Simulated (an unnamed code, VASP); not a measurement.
## Li: VASP beside the unnamed code

INCAR

```
SYSTEM = Li
PREC = Accurate ; ENCUT = 520
EDIFF = 1E-6 ; ISMEAR = -1
SIGMA = 0.05 ; LREAL = .False.
LASPH = .True. ; NELM = 60
ALGO = Normal ; ISIF = 2
LWAVE = .False. ; LCHARG = .False.
GGA = PS ; NBANDS = 12
```

KPOINTS

```
regular mesh
0
Gamma
  12 12 12
  0 0 0
```

The input POSCAR:

```
Li
1.0
    1.5929163707      0.9408749900      7.6005283998
   -1.5080815607      0.9253700004      7.5850234102
    0.0289896900     -1.7524204905      7.5793481900
Li
3
Direct
    0.0000000000      0.0000000000      0.0000000000
    0.2220000000      0.2220000000      0.2220000000
    0.7780000000      0.7780000000      0.7780000000
```

Input for the unnamed code:

```yaml
crystal:
  lattice:
    - [1.5929163707, 0.94087499, 7.6005283998]
    - [-1.5080815607, 0.9253700004, 7.5850234102]
    - [0.02898969, -1.7524204905, 7.57934819]
  atoms:
    - { symbol: Li, position: [0.0, 0.0, 0.0] }
    - { symbol: Li, position: [0.222, 0.222, 0.222] }
    - { symbol: Li, position: [0.778, 0.778, 0.778] }
kpoints:
  mp_grid: { grid: [12, 12, 12] }
  band_path:
    path:
      - [0.0, 0.0, 0.0]
      - [-0.5, -0.5, -0.5]
      - [0.5, 0.0, 0.0]
      - [0.0, 0.0, 0.0]
      - [0.0, 0.0, 0.5]
      - [0.0, -0.5, 0.0]
      - [0.0, 0.0, 0.0]
      - [0.5, 0.0, 0.5]
      - [-0.5, -0.5, 0.0]
    npoints: 5
scf:
  occupations: { method: fermi_dirac, width: 0.05 }
hamiltonian:
  xc: pbesol
  pseudopotentials: { kind: all_electron, lapw: { basis_error: 0.001 } }
output:
  forces: true
  stress: true
  eigenvalues: true
```

Change from the starting cell: equal xy, yz and zx shear strains of +1 %.

Alike in both runs: task single point; functional PBEsol; k mesh 12 × 12 × 12; occupations fermi-dirac, width 0.05 eV; no spin polarisation.

|  | VASP | unnamed code |
| --- | --- | --- |
| version | VASP 6.6.1 | unnamed code |
| potentials or method | VASP PAW PBE potentials, release 64 (Li_sv), cutoff 520 eV | all-electron LAPW, scalar-relativistic |

```tsv
	VASP	unnamed code	unnamed code less VASP
rms of the force components (eV/Å)	0.005	0.005	-0.0001
```

VASP's potentials were made for PBE, not for PBEsol. Atom by atom the forces differ by 0.000 eV/Å (rms over components). The unnamed code ran all-electron here, and VASP with PAW potentials.

Noted on VASP's run: the cutoff is under 1.25 times that of the potentials, so the pressure is a little rough.

Cost of the runs:

|  | VASP | unnamed code |
| --- | --- | --- |
| wall time | not given | 26 s |
| run on | 1 core | 1 thread |
| processor | Intel Xeon Platinum 8259CL (Skylake/Cascade Lake) | Intel Xeon Platinum 8488C (Sapphire Rapids) |
| launch command | `mpirun -np 1 vasp_std > vasp.out` | `dft run input.yaml --threads 1 --pin off --max-ram 6144MiB --backend cpu --events-out ev --progress --plain --runs-dir out` |

Each time is that of a single run on a shared host, so it is rough. A run may also have computed things that aren't shown. The unnamed code was a development build.
